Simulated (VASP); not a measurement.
Set up this calculation in VASP 6.6.1, as the native input.

- Task: single point
- Functional: PBE
- Potentials or basis: VASP PAW PBE potentials, release 64 (Si, O)
- Cutoff: 520 eV
- k mesh: 6 × 6 × 4
- Occupations: gaussian, width 0.1 eV
- Spin: no spin polarisation
- Dipole correction: no
- Further INCAR settings: ALGO = Normal; EDIFF = 1e-06; NBANDS = 34

The structure of SiO2 lies in POSCAR:

```
SiO2
1.0
    5.1871393300      0.0000000000      0.0000000000
   -2.5935696700      4.4921944300      0.0000000000
    0.0000000000      0.0000000000      5.6800011400
Si O
3 6
Direct
    0.0000000000      0.5000000000      0.0000000000
    0.5000000000      0.5000000000      0.3333333300
    0.5000000000      0.0000000000      0.6666666700
    0.7889564600      0.5779129200      0.1666666700
    0.2600459800      0.5200919700      0.1666666700
    0.7889564600      0.2110435400      0.8333333300
    0.2600459800      0.7399540200      0.8333333300
    0.4220870800      0.2110435400      0.5000000000
    0.4799080300      0.7399540200      0.5000000000
```

These files were run (other wordings do the same):

INCAR

```
SYSTEM = SiO2
ALGO = Normal
EDIFF = 1E-6
ENCUT = 520
GGA = PE
ISIF = 2
ISMEAR = 0
LASPH = .TRUE.
LCHARG = .FALSE.
LREAL = .FALSE.
LWAVE = .FALSE.
NBANDS = 34
NELM = 60
PREC = Accurate
SIGMA = 0.1
```

KPOINTS

```
k-points
0
G
  6 6 4
  0 0 0
```

Potentials or basis: VASP PAW PBE potentials, release 64 (Si, O).

The run is started by

```bash
$ cat potpaw_PBE.64/Si/POTCAR potpaw_PBE.64/O/POTCAR > POTCAR
$ mpirun -np 1 vasp_std > vasp.out
```

Results of the run:

```json
{"Pressure": "2.5 GPa", "Largest force": "3.742 eV/Å", "Band gap on the k mesh": "4.20 eV, indirect (least direct gap 4.56 eV)"}
```

Caveat: forces of over 1 eV/Å act on the atoms, so gaps and moduli don't describe the material at rest.

Wall time 41 s on 1 thread of Intel(R) Xeon(R) 6975P-C (Granite Rapids) (shared host), peak memory 0.27 GiB.
